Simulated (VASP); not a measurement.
# SnO2 (P4_2/mnm) in VASP: single point with PBE

Aim: the single point of SnO2 with PBE.

Everything below comes from runs of VASP 6.6.1. Logs are shortened: lines on timing, memory, paths and dates and some standing lists are left out, and cuts for length are marked.

## Step 1: The cell of the first run

It takes space group P4_2/mnm (No. 136, tetragonal). The conventional cell has a = 4.827 Å, b = 4.827 Å, c = 3.238 Å, α = 90.00°, β = 90.00°, γ = 90.00°. Within 2.8 Å of Sn (site symmetry mmm) lie 6 O at 2.09 Å. O (site symmetry m2m) has 3 Sn at 2.09 Å and 1 O at 2.64 Å within 2.8 Å.

## Step 2: Single point, PBE

INCAR

```
SYSTEM = SnO2
  ALGO = Normal
  EDIFF = 1E-6
  ENCUT = 600
  GGA = PE
  GGA_COMPAT = .False.
  ISIF = 2
  ISMEAR = 0
  LASPH = .True.
  LCHARG = .True.
  LELF = .True.
  LREAL = .False.
  LVHAR = .True.
  LWAVE = .False.
  NBANDS = 35
  NELM = 120
  PREC = Accurate
  SIGMA = 0.02
```

KPOINTS

```
k-points
0
Gamma
  6 6 8
  0 0 0
```

POSCAR

```
SnO2
1.0
    4.8274534546      0.0000000000      0.0000000000
    0.0000000000      4.8274534546      0.0000000000
    0.0000000000      0.0000000000      3.2379292951
Sn O
2 4
Direct
    0.0000000000      0.0000000000      0.0000000000
    0.5000000000      0.5000000000      0.5000000000
    0.3065971555      0.3065971555      0.0000000000
    0.6934028445      0.6934028445      0.0000000000
    0.1934028445      0.8065971555      0.5000000000
    0.8065971555      0.1934028445      0.5000000000
```

Potentials or basis: VASP PAW PBE potentials, release 64 (Sn_d, O).

Started as:

```bash
$ cat potpaw_PBE.64/Sn_d/POTCAR potpaw_PBE.64/O/POTCAR > POTCAR
$ mpirun -np 1 vasp_std > vasp.out
```

OUTCAR:

```text
SYSTEM = SnO2
   EDIFF = 1E-6
   ENCUT = 600
   GGA = PE
   ISIF = 2
   ISMEAR = 0
   LASPH = .True.
   LREAL = .False.
   NELM = 120
   PREC = Accurate

 ion  position               nearest neighbor table
   1  0.000  0.000  0.000-   5 2.09   6 2.09   5 2.09   6 2.09   3 2.09   4 2.09
   2  0.500  0.500  0.500-   3 2.09   4 2.09   3 2.09   4 2.09   5 2.09   6 2.09
   3  0.307  0.307  0.000-   2 2.09   2 2.09   1 2.09
   4  0.693  0.693  0.000-   2 2.09   2 2.09   1 2.09
   5  0.193  0.807  0.500-   1 2.09   1 2.09   2 2.09
   6  0.807  0.193  0.500-   1 2.09   1 2.09   2 2.09

  LATTYP: Found a simple tetragonal cell.
 ALAT       =     4.8274534546
 C/A-ratio  =     0.6707323697

  Lattice vectors:

 A1 = (   4.8274534546,   0.0000000000,   0.0000000000)
 A2 = (   0.0000000000,   4.8274534546,   0.0000000000)
 A3 = (   0.0000000000,   0.0000000000,   3.2379292951)

Analysis of symmetry for initial positions (statically):
=====================================================================
 Subroutine PRICEL returns:
 Original cell was already a primitive cell.

 Routine SETGRP: Setting up the symmetry group for a
 simple tetragonal supercell.

 Subroutine GETGRP returns: Found 16 space group operations
 (whereof  8 operations were pure point group operations)
 out of a pool of 16 trial point group operations.

The static configuration has the point symmetry D_2h.
 The point group associated with its full space group is D_4h.

Analysis of symmetry for dynamics (positions and initial velocities):
=====================================================================
 Subroutine PRICEL returns:
 Original cell was already a primitive cell.

 Routine SETGRP: Setting up the symmetry group for a
 simple tetragonal supercell.

 Subroutine GETGRP returns: Found 16 space group operations
 (whereof  8 operations were pure point group operations)
 out of a pool of 16 trial point group operations.

The dynamic configuration has the point symmetry D_2h.
 The point group associated with its full space group is D_4h.

 Subroutine INISYM returns: Found 16 space group operations
 (whereof  8 operations are pure point group operations),
 and found     1 'primitive' translations

----------------------------------------------------------------------------------------

                                     Primitive cell

  volume of cell :      75.4577

  direct lattice vectors                    reciprocal lattice vectors
     4.827453455  0.000000000  0.000000000     0.207148553  0.000000000  0.000000000
     0.000000000  4.827453455  0.000000000     0.000000000  0.207148553  0.000000000
     0.000000000  0.000000000  3.237929295     0.000000000  0.000000000  0.308839357

  length of vectors
     4.827453455  4.827453455  3.237929295     0.207148553  0.207148553  0.308839357

  position of ions in fractional coordinates (direct lattice)
     0.000000000  0.000000000  0.000000000
     0.500000000  0.500000000  0.500000000
     0.306597156  0.306597156  0.000000000
     0.693402844  0.693402844  0.000000000
     0.193402844  0.806597156  0.500000000
     0.806597156  0.193402844  0.500000000

  ion indices of the primitive-cell ions
   primitive index   ion index
                 1           1
                 2           2
                 3           3
                 4           4
                 5           5
                 6           6

----------------------------------------------------------------------------------------

 KPOINTS: k-points

Automatic generation of k-mesh.
 Grid dimensions read from file:
 generate k-points for:    6    6    8

 Generating k-lattice:

  Cartesian coordinates                     Fractional coordinates (reciprocal lattice)
     0.034524759  0.000000000  0.000000000     0.166666667  0.000000000  0.000000000
     0.000000000  0.034524759  0.000000000     0.000000000  0.166666667  0.000000000
     0.000000000  0.000000000  0.038604920     0.000000000  0.000000000  0.125000000

  Length of vectors
     0.034524759  0.034524759  0.038604920

  Shift w.r.t. Gamma in fractional coordinates (k-lattice)
     0.000000000  0.000000000  0.000000000

 Subroutine IBZKPT returns following result:
 ===========================================

 Found     50 irreducible k-points:

 Following reciprocal coordinates:
            Coordinates               Weight
  0.000000  0.000000  0.000000      1.000000
  0.166667  0.000000  0.000000      4.000000
  0.333333  0.000000  0.000000      4.000000
  0.500000  0.000000  0.000000      2.000000
  0.166667  0.166667  0.000000      4.000000
  0.333333  0.166667  0.000000      8.000000
[... 16 lines left out ...]
  0.333333  0.000000  0.250000      8.000000
  0.500000  0.000000  0.250000      4.000000
 [... further k-points ...]
   k-points           NKPTS =     50   k-points in BZ     NKDIM =     50   number of bands    NBANDS=     35
   number of dos      NEDOS =    301   number of ions     NIONS =      6
   total plane-waves  NPLWV =  44800
   dimension x,y,z NGX =    40 NGY =   40 NGZ =   28
   dimension x,y,z NGXF=    80 NGYF=   80 NGZF=   56
   ions per type =               2   4
   NGX,Y,Z   is equivalent  to a cutoff of  13.78, 13.78, 14.38 a.u.
   NGXF,Y,Z  is equivalent  to a cutoff of  27.55, 27.55, 28.75 a.u.
 SYSTEM =  SnO2
   PREC   = accura    normal or accurate (medium, high low for compatibility)
   ISTART =      0    job   : 0-new  1-cont  2-samecut
   ICHARG =      2    charge: 1-file 2-atom 10-const
   ISPIN  =      1    spin polarized calculation?
   LNONCOLLINEAR =      F non collinear calculations
   LSORBIT =      F    spin-orbit coupling
   LASPH  =      T    aspherical Exc in radial PAW
   ENCUT  =  600.0 eV  44.10 Ry    6.64 a.u.   9.64  9.64  6.47*2*pi/ulx,y,z
   NELM   =    120;   NELMIN=  2; NELMDL= -5     # of ELM steps
   EDIFF  = 0.1E-05   stopping-criterion for ELM
   LREAL  =      F    real-space projection
   EDIFFG = 0.1E-04   stopping-criterion for IOM
   NSW    =      0    number of steps for IOM
   IBRION =     -1    ionic relax: 0-MD 1-quasi-New 2-CG
   NFREE  =      0    steps in history (QN), initial steepest desc. (CG)
   ISIF   =      2    stress and relaxation
   ISYM   =      2    0-nonsym 1-usesym 2-fastsym
   POTIM  = 0.5000    time-step for ionic-motion
   TEBEG  =    0.0;   TEEND  =   0.0 temperature during run
   PSTRESS=    0.0 pullay stress
   NELECT =      52.0000    total number of electrons
   NUPDOWN=      -1.0000    fix difference up-down
   EMIN   =  10.00;   EMAX   =-10.00  energy-range for DOS
   EFERMI =   0.00;   METHOD = LEGACY
   ISMEAR =     0;   SIGMA  =   0.02  broadening in eV -4-tet -1-fermi 0-gaus
   EFERMI_NEDOS =   21; number of points for ismear=-14 and -15
   IALGO  =     38    algorithm
   IMIX   =      4    mixing-type and parameters
     AMIX     =   0.40;   BMIX     =  1.00
     AMIX_MAG =   1.60;   BMIX_MAG =  1.00
  volume/ion in A,a.u.               =      12.58        84.87
  Fermi-wavevector in a.u.,A,eV,Ry     =   1.446022  2.732584 28.449487  2.090978
  Thomas-Fermi vector in A             =   2.564137
   LORBIT       =      0    0 simple, 1 ext, 2 COOP (PROOUT), +10 PAW based schemes
   GGA     = PE    functional components
   LHFCALC =     F    Hartree Fock is set to
   AEXX    =    0.0000 exact exchange contribution
   IVDW    =     0    specifies the selected vdW correction
   LEPSILON=     F    determine dielectric tensor
   LRPA    =     F    only Hartree local field effects (RPA)
 non-spin polarized calculation
 Gauss-broadening in eV      SIGMA  =   0.02
  energy-cutoff  :      600.00
  volume of cell :       75.46
 maximum number of plane-waves:      2557
 NGX is ok and might be reduce to    40

 number of electron      52.0000001 magnetization

 Free energy of the ion-electron system (eV)
  ---------------------------------------------------
  ext. energy  EPLUGINS =         0.00000000
  ---------------------------------------------------
  free energy    TOTEN  =       -37.32022525 eV

  energy without entropy =      -37.32022525  energy(sigma->0) =      -37.32022525

 E-fermi :   5.6692     XC(G=0): -10.9760

 val. band max:        5.5300264382   @ k =   0.0000   0.0000   0.0000
 cond. band min:       6.2007092543   @ k =   0.0000   0.0000   0.0000
 fundamental gap:      0.6706828162
 Fermi energy:         5.6691713124

 k-point     1 :       0.0000    0.0000    0.0000
  band No.  band energies     occupation
      1     -15.5047      2.00000
      2     -14.8404      2.00000
      3     -14.6468      2.00000
      4     -14.6194      2.00000
      5     -14.6194      2.00000
      6     -14.5536      2.00000
[... 27 lines left out ...]
     34      17.0115      0.00000
     35      17.7681      0.00000

 k-point     2 :       0.1667    0.0000    0.0000
  band No.  band energies     occupation
      1     -15.4672      2.00000
      2     -14.8823      2.00000
      3     -14.6460      2.00000
      4     -14.6180      2.00000
      5     -14.6179      2.00000
      6     -14.5821      2.00000
[... 27 lines left out ...]
     34      17.1139      0.00000
     35      17.7868      0.00000

 k-point     3 :       0.3333    0.0000    0.0000
  band No.  band energies     occupation
      1     -15.3592      2.00000
      2     -15.0153      2.00000
      3     -14.6433      2.00000
      4     -14.6201      2.00000
      5     -14.6149      2.00000
      6     -14.6148      2.00000
[... 27 lines left out ...]
     34      17.4768      0.00000
     35      17.7686      0.00000
[... 723 lines left out ...]
 k-point    23 :       0.3333    0.0000    0.2500
  band No.  band energies     occupation
      1     -15.2637      2.00000
      2     -15.1419      2.00000
      3     -14.8610      2.00000
      4     -14.6788      2.00000
      5     -14.5538      2.00000
      6     -14.5470      2.00000
[... 27 lines left out ...]
     34      17.4093      0.00000
     35      17.7551      0.00000

 k-point    24 :       0.5000    0.0000    0.2500
  band No.  band energies     occupation
      1     -15.2209      2.00000
      2     -15.2209      2.00000
      3     -14.7563      2.00000
      4     -14.7563      2.00000
      5     -14.5495      2.00000
      6     -14.5495      2.00000
[... 27 lines left out ...]
     34      17.5159      0.00000
     35      17.8005      0.00000

 [... further k-points ...]
[... 5 lines left out ...]
  --------------------------------------------------------------------------------------
  -------------------------------------------------------------------------------------
  Total        0.1661940      0.1661940      0.3049309     -0.0000000      0.0000000      0.0000000
  in kB        3.5287611      3.5287611      6.4745325     -0.0000000      0.0000000      0.0000000
  external PRESSURE =       4.5106849 kB  Pullay stress =       0.0000000 kB

 VOLUME and BASIS-vectors are now :
 -----------------------------------------------------------------------------
  energy-cutoff  :      600.00
  volume of cell :       75.46
      direct lattice vectors                 reciprocal lattice vectors
     4.827453455  0.000000000  0.000000000     0.207148553  0.000000000  0.000000000
     0.000000000  4.827453455  0.000000000     0.000000000  0.207148553  0.000000000
     0.000000000  0.000000000  3.237929295     0.000000000  0.000000000  0.308839357

 POSITION                                       TOTAL-FORCE (eV/Angst)
 -----------------------------------------------------------------------------------
      0.00000      0.00000      0.00000         0.000000      0.000000      0.000000
      2.41373      2.41373      1.61896         0.000000      0.000000      0.000000
      1.48008      1.48008      0.00000        -0.013498     -0.013498     -0.000000
      3.34737      3.34737      0.00000         0.013498      0.013498      0.000000
      0.93364      3.89381      1.61896         0.013498     -0.013498     -0.000000
      3.89381      0.93364      1.61896        -0.013498      0.013498      0.000000
 -----------------------------------------------------------------------------------
    total drift:                                0.000000     -0.000000     -0.000000

  FREE ENERGIE OF THE ION-ELECTRON SYSTEM (eV)
  ---------------------------------------------------
  free  energy   TOTEN  =       -37.3202252519 eV

  energy  without entropy=      -37.3202252519  energy(sigma->0) =      -37.32022525
```

Wall time 2.1 min (1 thread of Intel Xeon 8481C, shared host); peak memory 0.28 GiB.

Results:

| Property | Result |
| --- | --- |
| Free energy | -37.3202 eV |
| Pressure | 0.5 GPa |
| Largest force | 0.019 eV/Å |
| Band gap on the k mesh | 0.67 eV |

Forces in eV/Å, atoms in the order of the input:
```
Sn   0.000  0.000  0.000
Sn   0.000  0.000  0.000
O   -0.013 -0.013  0.000
O    0.013  0.013  0.000
O    0.013 -0.013  0.000
O   -0.013  0.013  0.000
```

Caveat: semilocal functionals underestimate gaps, and a narrow one can read as zero; spin-orbit coupling is left out, which moves the levels of the heavy elements.
